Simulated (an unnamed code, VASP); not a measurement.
# InAs in VASP and in the unnamed code

Contents of POSCAR:

```
InAs
1.0
   -0.0961747055      3.0500534818      3.0500534818
    3.0500534818     -0.0961747055      3.0500534818
    3.0500534818      3.0500534818     -0.0961747055
In As
1 1
Direct
   -0.0025179149     -0.0025179149     -0.0025179149
    0.2525179149      0.2525179149      0.2525179149
```

INCAR.step1

```
SYSTEM = InAs
PREC = Accurate ; ENCUT = 520
ISMEAR = -1 ; SIGMA = 0.02
LREAL = .False. ; LASPH = .True.
NELM = 80 ; NBANDS = 16
GGA = PE ; ALGO = Normal
EDIFF = 1E-4 ; LWAVE = .True.
LCHARG = .False.
```

File INCAR.step2:

```
SYSTEM = InAs
PREC = Accurate ; ENCUT = 520
EDIFF = 1E-6 ; ISMEAR = -1
SIGMA = 0.02 ; LREAL = .False.
LASPH = .True. ; NELM = 80
ALGO = Normal ; ISIF = 2
LWAVE = .False. ; LCHARG = .False.
METAGGA = R2SCAN ; LMIXTAU = .True.
NBANDS = 16 ; ISTART = 1
```

KPOINTS

```
Automatic mesh
0
Gamma
  8 8 8
  0 0 0
```

Input for the unnamed code:

```yaml
crystal:
  lattice:
    - [-0.0961747055, 3.0500534818, 3.0500534818]
    - [3.0500534818, -0.0961747055, 3.0500534818]
    - [3.0500534818, 3.0500534818, -0.0961747055]
  atoms:
    - { symbol: In, position: [-0.0025179149, -0.0025179149, -0.0025179149] }
    - { symbol: As, position: [0.2525179149, 0.2525179149, 0.2525179149] }
kpoints:
  mp_grid: { grid: [8, 8, 8] }
  band_path:
    path:
      - [0.0, 0.0, 0.0]
      - [-0.5, -0.5, 0.0]
      - [-0.375, -0.375, 0.25]
      - [-0.375, 0.0, 0.375]
      - [0.0, 0.0, 0.5]
      - [-0.5, -0.25, 0.25]
      - [-0.028646, 0.0, 0.028646]
    npoints: 1
hamiltonian:
  xc: r2scan
scf:
  occupations: { method: fermi_dirac, width: 0.02 }
  n_extra_bands: 4
output:
  forces: true
  stress: true
  eigenvalues: true
```

Change from the starting cell: epitaxial_111 strain +3.0%.

Alike in both runs: task single point; functional r2SCAN; k mesh 8 × 8 × 8; occupations fermi-dirac, width 0.02 eV; no spin polarisation.

|  | VASP | unnamed code |
| --- | --- | --- |
| version | VASP 6.6.1 | unnamed code |
| potentials or method | VASP PAW PBE potentials, release 64 (In_d, As) | plane waves, PAW |
| plane-wave cutoff (eV) | 520 | 500 |
| valence electrons in the cell | 18 | 28 |

VASP gave:

- pressure (GPa): -2.2
- traceless stress, the component that is largest in VASP (GPa): 1.08
- rms of the force components (eV/Å): 0.006

**Question.** Estimate the unnamed code's values.

**Answer.** Pressure (GPa): -2.2; traceless stress, the component that is largest in VASP (GPa): 1.07; rms of the force components (eV/Å): 0.005.

VASP's potentials were made for PBE, not for r2SCAN. Atom by atom the forces differ by 0.001 eV/Å (rms over components). VASP's potentials hold 18 valence electrons a cell and the unnamed code's 28, so a difference there can come from the potentials and not from the codes.

Cost of the runs:

- unnamed code: 6 s of wall time on 2 threads of an AMD EPYC 7R13 (Zen 3), started by `dft run input.yaml --threads 2 --pin off --max-ram 20275MiB --backend cpu --events-out ev --progress --plain --runs-dir out`.

Each time is that of a single run on a shared host, so it is rough. A time includes anything else that the run computed. The unnamed code was a development build. These times show the scale of the cost.
